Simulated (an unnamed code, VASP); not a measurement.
**Two plane-wave programs on LiTaO3**

The input INCAR:

```
  PREC = Accurate
  ENCUT = 750
  EDIFF = 1E-6
  ISMEAR = 0
  SIGMA = 0.05
  LREAL = F
  LASPH = T
  NELM = 120
  ALGO = Normal
  ISIF = 2
  LWAVE = F
  LCHARG = F
  GGA = PS
  NBANDS = 43
  GGA_COMPAT = F
```

The input KPOINTS:

```
Automatic mesh
0
Gamma
  6 6 6
```

File POSCAR:

```
LiTaO3
1.0
    2.5698456638      1.4837010858      4.5904162827
   -2.5698456638      1.4837010858      4.5904162827
    0.0000000000     -2.9674021716      4.5904162827
Li Ta O
2 2 6
Direct
    0.7121668281      0.7121668281      0.7121668281
    0.2121668281      0.2121668281      0.2121668281
    0.9953099328      0.9953099328      0.9953099328
    0.4953099328      0.4953099328      0.4953099328
    0.6299659953      0.8774197040      0.2695375398
    0.8774197040      0.2695375398      0.6299659953
    0.2695375398      0.6299659953      0.8774197040
    0.1299659953      0.7695375398      0.3774197040
    0.3774197040      0.1299659953      0.7695375398
    0.7695375398      0.3774197040      0.1299659953
```

Input for the unnamed code:

```yaml
crystal:
  lattice:
    - [2.5698456638, 1.4837010858, 4.5904162827]
    - [-2.5698456638, 1.4837010858, 4.5904162827]
    - [0.0, -2.9674021716, 4.5904162827]
  atoms:
    - { symbol: Li, position: [0.7121668281, 0.7121668281, 0.7121668281] }
    - { symbol: Li, position: [0.2121668281, 0.2121668281, 0.2121668281] }
    - { symbol: Ta, position: [0.9953099328, 0.9953099328, 0.9953099328] }
    - { symbol: Ta, position: [0.4953099328, 0.4953099328, 0.4953099328] }
    - { symbol: O, position: [0.6299659953, 0.877419704, 0.2695375398] }
    - { symbol: O, position: [0.877419704, 0.2695375398, 0.6299659953] }
    - { symbol: O, position: [0.2695375398, 0.6299659953, 0.877419704] }
    - { symbol: O, position: [0.1299659953, 0.7695375398, 0.377419704] }
    - { symbol: O, position: [0.377419704, 0.1299659953, 0.7695375398] }
    - { symbol: O, position: [0.7695375398, 0.377419704, 0.1299659953] }
basis:
  ecutwfc: 420
kpoints:
  mp_grid: { grid: [6, 6, 6] }
hamiltonian:
  xc: pbesol
scf:
  occupations: { method: gaussian, width: 0.05 }
output:
  forces: true
  stress: true
  eigenvalues: true
  write_density: true
  write_potential: true
  elf: true
  volumetric_format: npy
```

Alike in both runs: task single point; functional PBEsol; k mesh 6 × 6 × 6; occupations gaussian, width 0.05 eV; no spin polarisation.

|  | VASP | unnamed code |
| --- | --- | --- |
| version | VASP 6.6.1 | unnamed code |
| potentials or method | VASP PAW PBE potentials, release 64 (Li_sv, Ta_pv, O) | scalar-relativistic, plane waves, PAW |
| plane-wave cutoff (eV) | 750 | 420 |
| valence electrons in the cell | 64 | 68 |

|  | VASP | unnamed code | unnamed code less VASP |
| --- | --- | --- | --- |
| gap on the k mesh at the Fermi level (eV) | 3.76 | 3.80 | +0.036 |
| least direct gap on the mesh (eV) | 3.78 | 3.82 | +0.035 |
| pressure (GPa) | 0.7 | 0.0 | -0.66 |
| traceless stress, the component that is largest in VASP (GPa) | -0.08 | 0.00 | +0.079 |
| rms of the force components (eV/Å) | 0.043 | 0.000 | -0.0431 |

VASP's potentials were made for PBE, not for PBEsol. Atom by atom the forces differ by 0.043 eV/Å (rms over components). VASP's potentials hold 64 valence electrons a cell and the unnamed code's 68, so a difference there can come from the potentials and not from the codes.

Neither program's run includes spin-orbit coupling.

Cost of the runs:

|  | unnamed code | VASP |
| --- | --- | --- |
| wall time | 8.2 s | not given |
| run on | 2 threads | 1 core |
| processor | Arm Neoverse V2 | virtual AMD Turin |
| launch command | `dft run input.yaml --threads 2 --pin off --max-ram 5120MiB --backend cpu --events-out ev --progress --plain --runs-dir out` | `mpirun -np 1 vasp_std > vasp.out` |

Each run was timed once on a host shared with other jobs, which can slow it. A run may also have computed things that aren't shown. The unnamed code was a development build.
